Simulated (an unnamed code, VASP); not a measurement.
Nb: VASP beside the unnamed code

INCAR

```
SYSTEM = Nb
PREC = Accurate ; ENCUT = 520
EDIFF = 1E-6 ; ISMEAR = 1
SIGMA = 0.6 ; LREAL = .False.
LASPH = .True. ; NELM = 100
ALGO = Normal ; ISIF = 2
LWAVE = .False. ; LCHARG = .False.
NBANDS = 12
```

Contents of KPOINTS:

```
regular mesh
0
Gamma
  14 14 14
  0 0 0
```

File POSCAR:

```
Nb
1.0
   -1.6231103068      1.6231103068      1.6231103068
    1.6231103068     -1.6231103068      1.6231103068
    1.6231103068      1.6231103068     -1.6231103068
Nb
1
Direct
    0.0000000000      0.0000000000      0.0000000000
```

Input for the unnamed code:

```yaml
crystal:
  lattice:
    - [-1.6231103068, 1.6231103068, 1.6231103068]
    - [1.6231103068, -1.6231103068, 1.6231103068]
    - [1.6231103068, 1.6231103068, -1.6231103068]
  atoms:
    - { symbol: Nb, position: [0.0, 0.0, 0.0] }
hamiltonian:
  xc: lda
  pseudopotentials:
    kind: paw
    paw:
      Nb: "pseudopotentials/Nb.paw"
basis:
  ecutwfc: 420
  fft_grid_basis: typed
kpoints:
  mp_grid: { grid: [14, 14, 14], shift: [0, 0, 0] }
magnetization:
  spin_polarized: false
scf:
  occupations: { method: methfessel_paxton, width: 0.6 }
  lower_state_search: "off"
output:
  stress: true
  write_density: true
  write_potential: true
  elf: true
  volumetric_format: npy
```

Alike in both runs: task single point; functional LDA; k mesh 14 × 14 × 14; occupations methfessel-paxton of order 1, width 0.6 eV; no spin polarisation.

|  | VASP | unnamed code |
| --- | --- | --- |
| version | VASP 6.6.1 | unnamed code |
| potentials or method | VASP PAW LDA potentials, release 64 (Nb_sv), cutoff 520 eV | plane waves (420 eV) with PAW, scalar-relativistic |
| valence electrons in the cell | 13 | 13 |

|  | VASP | unnamed code | unnamed code less VASP |
| --- | --- | --- | --- |
| pressure (GPa) | 0.2 | 0.4 | +0.15 |

LDA's correlation is that of Perdew and Zunger in VASP and of Perdew and Wang (1992) in the unnamed code.

Cost of the runs:

- unnamed code: 0.74 s of wall time on 2 threads of an Arm Neoverse V2, started by `dft run input.yaml --threads 2 --pin off --max-ram 5120MiB --backend cpu --events-out ev --progress --plain --runs-dir out`.

Each run was timed once on a host shared with other jobs, which can slow it. A time includes anything else that the run computed. The unnamed code was a development build.
